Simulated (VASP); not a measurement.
# Cu14Pd (a cell with a defect) in VASP: single point with LDA

Aim: the single point of Cu14Pd (a cell with a defect) with LDA.

All numbers are computed with VASP 6.6.1; they aren't measurements. Logs are shortened: lines on timing, memory, paths and dates and some standing lists are left out, and cuts for length are marked.

## (1) The cell of the first run

The cell holds a defect, 15 atoms: a = 6.288 Å, b = 6.288 Å, c = 6.288 Å, α = 109.47°, β = 109.47°, γ = 109.47°.

## (2) Single point, LDA

Input file INCAR:

```
SYSTEM = Cu14Pd
PREC     = Accurate       ! precision mode
ENCUT    = 520            ! plane-wave cutoff, eV
EDIFF    = 1E-6           ! SCF threshold, eV
ISMEAR   = 1              ! smearing method
SIGMA    = 0.1            ! smearing width, eV
LREAL    = .False.        ! projectors in reciprocal space
LASPH    = .True.         ! aspherical terms in the spheres
NELM     = 120            ! most SCF steps
ALGO     = Normal         ! electronic algorithm
ISIF     = 2              ! what is computed and relaxed
LWAVE    = .False.        ! write WAVECAR
LCHARG   = .False.        ! write CHGCAR
GGA      = CA             ! functional
NBANDS   = 95             ! bands
GGA_COMPAT= .False.
```

Input file KPOINTS:

```
regular mesh
0
Gamma
  4 4 4
  0 0 0
```

Input file POSCAR:

```
Cu14Pd
1.0
   -3.6303500600      3.6303500600      3.6303500600
    3.6303500600     -3.6303500600      3.6303500600
    3.6303500600      3.6303500600     -3.6303500600
Pd Cu
1 14
Direct
    0.2410581200      0.4841184600      0.2427481000
   -0.0088007100      0.2387843500      0.7407340000
   -0.0064882900      0.4941590200      0.5002181800
   -0.0068519900      0.7484261400      0.2451483000
    0.2433253300     -0.0066044600      0.7497577100
    0.2457421400      0.2387382600      0.4994146800
    0.2434461700      0.7484229900     -0.0052531100
    0.4962935100     -0.0056643300      0.4978136700
    0.4976513300      0.2386905900      0.2472910500
    0.4986897800      0.4941767200     -0.0046262100
    0.5028857000      0.7482815400      0.7549686300
    0.7482119200     -0.0065578100      0.2449601600
    0.7390354900      0.2386042500     -0.0073414000
    0.7472701200      0.4964687000      0.7489398700
    0.7533569700      0.7484780100      0.5047740100
```

Potentials or basis: VASP PAW LDA potentials, release 64 (Pd, Cu).

Command:

```
> cat potpaw_LDA.64/Pd/POTCAR potpaw_LDA.64/Cu/POTCAR > POTCAR
> mpirun -np 1 vasp_std > vasp.out
```

OUTCAR:

```text
SYSTEM = Cu14Pd
   PREC = Accurate
   ENCUT = 520
   EDIFF = 1E-6
   ISMEAR = 1
   LREAL = .False.
   LASPH = .True.
   NELM = 120
   ISIF = 2
   GGA = CA

 ion  position               nearest neighbor table
   1  0.241  0.484  0.243-   2 2.58   9 2.58  13 2.58   6 2.58  10 2.59   3 2.59   8 2.62  11 2.63
                             4 2.63  15 2.63   7 2.63
   2  0.991  0.239  0.741-  15 2.52   8 2.54  12 2.55   6 2.55   3 2.55   5 2.55  14 2.58   1 2.58
                            13 2.59  10 2.61   7 2.62
   3  0.994  0.494  0.500-  15 2.54   7 2.54  14 2.54   9 2.55   2 2.55   5 2.56  12 2.57   1 2.59
                            13 2.61   6 2.61   4 2.61  11 2.62
   4  0.993  0.748  0.245-  12 2.52   6 2.52  10 2.54  14 2.55  15 2.57   7 2.57   8 2.58   5 2.59
                             3 2.61  13 2.62   1 2.63
   5  0.243  0.993  0.750-   7 2.52  15 2.52   6 2.55  13 2.55   2 2.55   9 2.55   3 2.56  10 2.57
                             4 2.59  11 2.59   8 2.59
   6  0.246  0.239  0.499-   4 2.52   8 2.54   5 2.55   2 2.55  10 2.55  12 2.55  14 2.58   1 2.58
                             9 2.59   3 2.61  11 2.62
   7  0.243  0.748  0.995-   5 2.52   9 2.52   3 2.54  14 2.55  11 2.56   4 2.57   8 2.58  12 2.59
                            10 2.62   2 2.62   1 2.63
   8  0.496  0.994  0.498-  13 2.54   9 2.54   2 2.54   6 2.54  14 2.58  15 2.58   7 2.58   4 2.58
                            11 2.58  12 2.59   5 2.59   1 2.62
   9  0.498  0.239  0.247-   7 2.52   8 2.54  12 2.55   3 2.55  13 2.55   5 2.55  14 2.58   1 2.58
                             6 2.59  10 2.61  15 2.62
  10  0.499  0.494  0.995-   4 2.54  11 2.54  14 2.54  13 2.55   6 2.55  12 2.56   5 2.57   1 2.59
                             9 2.61   2 2.61  15 2.62   7 2.62
  11  0.503  0.748  0.755-  12 2.52  13 2.52  10 2.54  14 2.55   7 2.56  15 2.57   8 2.58   5 2.59
                             3 2.62   6 2.62   1 2.63
  12  0.748  0.993  0.245-   4 2.52  11 2.52   2 2.55   9 2.55  13 2.55   6 2.55  10 2.56   3 2.57
                             8 2.59   7 2.59  15 2.59
  13  0.739  0.239  0.993-  11 2.52   8 2.54   5 2.55  10 2.55   9 2.55  12 2.55  14 2.58   1 2.58
                             2 2.59   3 2.61   4 2.62
  14  0.747  0.496  0.749-   3 2.54  10 2.54  15 2.55   7 2.55  11 2.55   4 2.55   6 2.58  13 2.58
                             2 2.58   9 2.58   8 2.58
  15  0.753  0.748  0.505-   5 2.52   2 2.52   3 2.54  14 2.55   4 2.57  11 2.57   8 2.58  12 2.59
                            10 2.62   9 2.62   1 2.63

  LATTYP: Found a body centered cubic cell.
 ALAT       =     7.2607001200

  Lattice vectors:

 A1 = (  -3.6303500600,   3.6303500600,   3.6303500600)
 A2 = (   3.6303500600,  -3.6303500600,   3.6303500600)
 A3 = (   3.6303500600,   3.6303500600,  -3.6303500600)

Analysis of symmetry for initial positions (statically):
=====================================================================
 Subroutine PRICEL returns:
 Original cell was already a primitive cell.

 Routine SETGRP: Setting up the symmetry group for a
 body centered cubic supercell.

 Subroutine GETGRP returns: Found  1 space group operations
 (whereof  1 operations were pure point group operations)
 out of a pool of 48 trial point group operations.

The static configuration has the point symmetry C_1 .

Analysis of symmetry for dynamics (positions and initial velocities):
=====================================================================
 Subroutine PRICEL returns:
 Original cell was already a primitive cell.

 Routine SETGRP: Setting up the symmetry group for a
 body centered cubic supercell.

 Subroutine GETGRP returns: Found  1 space group operations
 (whereof  1 operations were pure point group operations)
 out of a pool of 48 trial point group operations.

The dynamic configuration has the point symmetry C_1 .

 Subroutine INISYM returns: Found  1 space group operations
 (whereof  1 operations are pure point group operations),
 and found     1 'primitive' translations

----------------------------------------------------------------------------------------

                                     Primitive cell

  volume of cell :     191.3839

  direct lattice vectors                    reciprocal lattice vectors
    -3.630350060  3.630350060  3.630350060     0.000000000  0.137727765  0.137727765
     3.630350060 -3.630350060  3.630350060     0.137727765  0.000000000  0.137727765
     3.630350060  3.630350060 -3.630350060     0.137727765  0.137727765  0.000000000

[... 58 lines left out ...]

 Subroutine IBZKPT returns following result:
 ===========================================

 Found     36 irreducible k-points:

 Following reciprocal coordinates:
            Coordinates               Weight
  0.000000  0.000000  0.000000      1.000000
  0.250000  0.000000  0.000000      2.000000
  0.000000  0.250000  0.000000      2.000000
  0.000000  0.000000  0.250000      2.000000
  0.250000  0.000000 -0.250000      2.000000
  0.250000 -0.250000  0.000000      2.000000
[... 16 lines left out ...]
  0.000000  0.500000 -0.250000      2.000000
 -0.250000  0.500000 -0.250000      2.000000
 [... further k-points ...]
   k-points           NKPTS =     36   k-points in BZ     NKDIM =     36   number of bands    NBANDS=     95
   number of dos      NEDOS =    301   number of ions     NIONS =     15
   total plane-waves  NPLWV = 110592
   dimension x,y,z NGX =    48 NGY =   48 NGZ =   48
   dimension x,y,z NGXF=    96 NGYF=   96 NGZF=   96
   ions per type =               1  14
   NGX,Y,Z   is equivalent  to a cutoff of  12.69, 12.69, 12.69 a.u.
   NGXF,Y,Z  is equivalent  to a cutoff of  25.38, 25.38, 25.38 a.u.
 SYSTEM =  Cu14Pd
   PREC   = accura    normal or accurate (medium, high low for compatibility)
   ISTART =      0    job   : 0-new  1-cont  2-samecut
   ICHARG =      2    charge: 1-file 2-atom 10-const
   ISPIN  =      1    spin polarized calculation?
   LNONCOLLINEAR =      F non collinear calculations
   LSORBIT =      F    spin-orbit coupling
   LASPH  =      T    aspherical Exc in radial PAW
   ENCUT  =  520.0 eV  38.22 Ry    6.18 a.u.  11.69 11.69 11.69*2*pi/ulx,y,z
   NELM   =    120;   NELMIN=  2; NELMDL= -5     # of ELM steps
   EDIFF  = 0.1E-05   stopping-criterion for ELM
   LREAL  =      F    real-space projection
   EDIFFG = 0.1E-04   stopping-criterion for IOM
   NSW    =      0    number of steps for IOM
   IBRION =     -1    ionic relax: 0-MD 1-quasi-New 2-CG
   NFREE  =      0    steps in history (QN), initial steepest desc. (CG)
   ISIF   =      2    stress and relaxation
   ISYM   =      2    0-nonsym 1-usesym 2-fastsym
   POTIM  = 0.5000    time-step for ionic-motion
   TEBEG  =    0.0;   TEEND  =   0.0 temperature during run
   PSTRESS=    0.0 pullay stress
   NELECT =     164.0000    total number of electrons
   NUPDOWN=      -1.0000    fix difference up-down
   EMIN   =  10.00;   EMAX   =-10.00  energy-range for DOS
   EFERMI =   0.00;   METHOD = LEGACY
   ISMEAR =     1;   SIGMA  =   0.10  broadening in eV -4-tet -1-fermi 0-gaus
   EFERMI_NEDOS =   21; number of points for ismear=-14 and -15
   IALGO  =     38    algorithm
   IMIX   =      4    mixing-type and parameters
     AMIX     =   0.40;   BMIX     =  1.00
     AMIX_MAG =   1.60;   BMIX_MAG =  1.00
  volume/ion in A,a.u.               =      12.76        86.10
  Fermi-wavevector in a.u.,A,eV,Ry     =   1.554966  2.938460 32.897796  2.417920
  Thomas-Fermi vector in A             =   2.658976
   LORBIT       =      0    0 simple, 1 ext, 2 COOP (PROOUT), +10 PAW based schemes
   GGA     = CA    functional components
   LHFCALC =     F    Hartree Fock is set to
   AEXX    =    0.0000 exact exchange contribution
   IVDW    =     0    specifies the selected vdW correction
   LEPSILON=     F    determine dielectric tensor
   LRPA    =     F    only Hartree local field effects (RPA)
 non-spin polarized calculation
 Methfessel and Paxton  Order N= 1 SIGMA  =   0.10
  energy-cutoff  :      520.00
  volume of cell :      191.38
 maximum number of plane-waves:      5233
 NGX is ok and might be reduce to    48
   NGX = 23   NGY = 23   NGZ = 23

 number of electron     164.0000012 magnetization

 Free energy of the ion-electron system (eV)
  ---------------------------------------------------
  ext. energy  EPLUGINS =         0.00000000
  ---------------------------------------------------
  free energy    TOTEN  =       -70.77283069 eV

  energy without entropy =      -70.77133002  energy(sigma->0) =      -70.77233047

 E-fermi :   6.8232     XC(G=0): -12.7192

 val. band max:        6.7901144098   @ k =   0.2500   0.0000  -0.2500
 cond. band min:       6.8407421541   @ k =   0.0000   0.2500   0.0000
 fundamental gap:      0.0506277442
 Fermi energy:         6.8232077290

 k-point     1 :       0.0000    0.0000    0.0000
  band No.  band energies     occupation
      1      -2.0902      2.00000
      2       1.8148      2.00000
      3       1.9128      2.00000
      4       2.0015      2.00000
      5       2.0291      2.00000
      6       2.1498      2.00000
[... 2317 lines left out ...]
     93      11.6370      0.00000
     94      12.3580      0.00000

 [... further k-points ...]

 [bands above 94 left out]

------------------------ aborting loop because EDIFF is reached ----------------------------------------

  FORCE on cell =-STRESS in cart. coord.  units (eV):
  Direction    XX          YY          ZZ          XY          YZ          ZX
  --------------------------------------------------------------------------------------
  -------------------------------------------------------------------------------------
  Total      -14.7658987    -15.0422115    -14.7617602     -0.0000695      0.0003518     -0.2017162
  in kB     -123.6132322   -125.9263943   -123.5785867     -0.0005821      0.0029448     -1.6886743
  external PRESSURE =    -124.3727377 kB  Pullay stress =       0.0000000 kB

 VOLUME and BASIS-vectors are now :
 -----------------------------------------------------------------------------
  energy-cutoff  :      520.00
  volume of cell :      191.38
      direct lattice vectors                 reciprocal lattice vectors
    -3.630350060  3.630350060  3.630350060     0.000000000  0.137727765  0.137727765
     3.630350060 -3.630350060  3.630350060     0.137727765  0.000000000  0.137727765
     3.630350060  3.630350060 -3.630350060     0.137727765  0.137727765  0.000000000

 POSITION                                       TOTAL-FORCE (eV/Angst)
 -----------------------------------------------------------------------------------
      1.76365     -0.00113      1.75138         0.108033      0.000155      0.108453
     -0.04241      5.42065      1.77615        -0.000400     -0.059822      0.066105
      0.00314      3.62879      3.58480         0.003791      0.000866     -0.000016
      0.00155      1.77840      5.43255         0.003894      0.071226     -0.077910
      5.44490     -0.00113      1.76785        -0.074868      0.000428      0.076116
      1.78762      1.83848     -0.05422         0.066870      0.058937     -0.000776
      5.44452      1.77804     -0.01045        -0.078065      0.072408      0.003585
      3.61531     -0.00083      3.60427        -0.012994     -0.000800     -0.015888
     -0.04237      1.83787      1.77543        -0.000692      0.060032      0.067503
      3.59717      3.62994     -0.00910        -0.001216     -0.001049      0.005028
      3.63167      1.84993      1.80137         0.004683     -0.071289     -0.076257
      1.77956     -0.00098      5.43352         0.075457     -0.000096     -0.076001
      1.78696      5.42044     -0.05452         0.068383     -0.059456     -0.000307
      1.80842      3.62941      1.79629        -0.083474      0.000138     -0.084158
      1.81479      1.85022      3.61968        -0.079404     -0.071679      0.004524
 -----------------------------------------------------------------------------------
    total drift:                               -0.000635     -0.000047     -0.000839

  FREE ENERGIE OF THE ION-ELECTRON SYSTEM (eV)
  ---------------------------------------------------
  free  energy   TOTEN  =       -70.7728306926 eV

  energy  without entropy=      -70.7713300242  energy(sigma->0) =      -70.77233047
```

Run time: 19 min. Hardware: 1 thread of Intel Xeon 8259CL, shared host; peak memory 0.57 GiB.

Results:

```
Free energy            : -70.7728 eV
Pressure               : -12.4 GPa
Largest force          : 0.153 eV/Å
Band gap on the k mesh : zero (bands 82 and 83 overlap by 1.79 eV)
```

Forces in eV/Å, atoms in the order of the input:
```
Pd   0.108  0.000  0.108
Cu   0.000 -0.060  0.066
Cu   0.004  0.001  0.000
Cu   0.004  0.071 -0.078
Cu  -0.075  0.000  0.076
Cu   0.067  0.059 -0.001
Cu  -0.078  0.072  0.004
Cu  -0.013 -0.001 -0.016
Cu  -0.001  0.060  0.068
Cu  -0.001 -0.001  0.005
Cu   0.005 -0.071 -0.076
Cu   0.075  0.000 -0.076
Cu   0.068 -0.059  0.000
Cu  -0.083  0.000 -0.084
Cu  -0.079 -0.072  0.005
```

The gap in the log of VASP goes by the Fermi energy; the results here count the filled bands.